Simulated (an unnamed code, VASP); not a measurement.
# Two plane-wave programs on Ti2Co

The input INCAR:

```
ALGO = Normal
EDIFF = 1E-6
ENCUT = 520
GGA = CA
ISIF = 2
ISMEAR = 0
ISPIN = 2
LASPH = T
LCHARG = F
LMAXMIX = 4
LORBIT = 11
LREAL = F
LWAVE = F
MAGMOM = 0 0 0 0 0.58 0.58
NBANDS = 46
NELM = 150
PREC = Accurate
SIGMA = 0.2
```

Contents of KPOINTS:

```
k-points
0
Gamma
  10 10 10
```

The input POSCAR:

```
Ti2Co
1.0
    0.0000000000      3.4342545327      3.4342545327
    3.4342545327      0.0000000000      3.4342545327
    3.4342545327      3.4342545327      0.0000000000
Ti Co
4 2
Direct
    0.1250000000      0.1250000000      0.1250000000
    0.6250000000      0.1250000000      0.1250000000
    0.1250000000      0.1250000000      0.6250000000
    0.1250000000      0.6250000000      0.1250000000
    0.5000000000      0.5000000000      0.5000000000
    0.7500000000      0.7500000000      0.7500000000
```

Input for the unnamed code:

```yaml
crystal:
  lattice:
    - [0.0, 3.4342545327, 3.4342545327]
    - [3.4342545327, 0.0, 3.4342545327]
    - [3.4342545327, 3.4342545327, 0.0]
  atoms:
    - { symbol: Ti, position: [0.125, 0.125, 0.125] }
    - { symbol: Ti, position: [0.625, 0.125, 0.125] }
    - { symbol: Ti, position: [0.125, 0.125, 0.625] }
    - { symbol: Ti, position: [0.125, 0.625, 0.125] }
    - { symbol: Co, position: [0.5, 0.5, 0.5], spin: 0.58 }
    - { symbol: Co, position: [0.75, 0.75, 0.75], spin: 0.58 }
basis:
  ecutwfc: 420
kpoints:
  mp_grid: { grid: [10, 10, 10] }
hamiltonian:
  xc: lda
scf:
  occupations: { method: gaussian, width: 0.2 }
  n_extra_bands: 24
output:
  eigenvalues: true
  populations: true
  optics: { e_range: [0, 14], sigma: 0.1, nscf_kmesh: { grid: [14, 14, 14] } }
magnetization:
  spin_polarized: true
checkpoint:
  read: start.run
  write: ck
  compress: false
  write_wavefunctions: false
  write_every: 100000
```

Alike in both runs: task single point; functional LDA; k mesh 10 × 10 × 10; occupations gaussian, width 0.2 eV; collinear spin.

|  | VASP | unnamed code |
| --- | --- | --- |
| version | VASP 6.6.1 | unnamed code |
| potentials or method | VASP PAW LDA potentials, release 64 (Ti_sv, Co) | scalar-relativistic, plane waves, PAW |
| plane-wave cutoff (eV) | 520 | 420 |
| valence electrons in the cell | 66 | 82 |

The unnamed code gave:

* gap on the k mesh at the Fermi level (eV): none
* net moment per atom (μB): 0.17
* size of the moment on the site where the two differ most (μB): 0.53

Task: What did VASP give for the same quantities?

Result: gap on the k mesh at the Fermi level (eV): none; net moment per atom (μB): 0.09; size of the moment on the site where the two differ most (μB): 0.26.

LDA's correlation is that of Perdew and Zunger in VASP and of Perdew and Wang (1992) in the unnamed code. Site moments also hang on the region over which each program counts them. A gap of «none» marks a metal or a gap that the smearing closes. VASP's potentials hold 66 valence electrons a cell and the unnamed code's 82, so a difference there can come from the potentials and not from the codes. The unnamed code's warnings: optics on partly filled bands, stability check not made.

Run times:

- unnamed code: 5.3 min of wall time on 2 threads of an Arm Neoverse V2, started by `dft run input.yaml --threads 2 --pin off --max-ram 6144MiB --backend cpu --events-out ev --progress --plain --runs-dir out`.

Each run was timed once on a shared host, so it is rough. A run may also have computed things that aren't shown. The unnamed code was a development build.
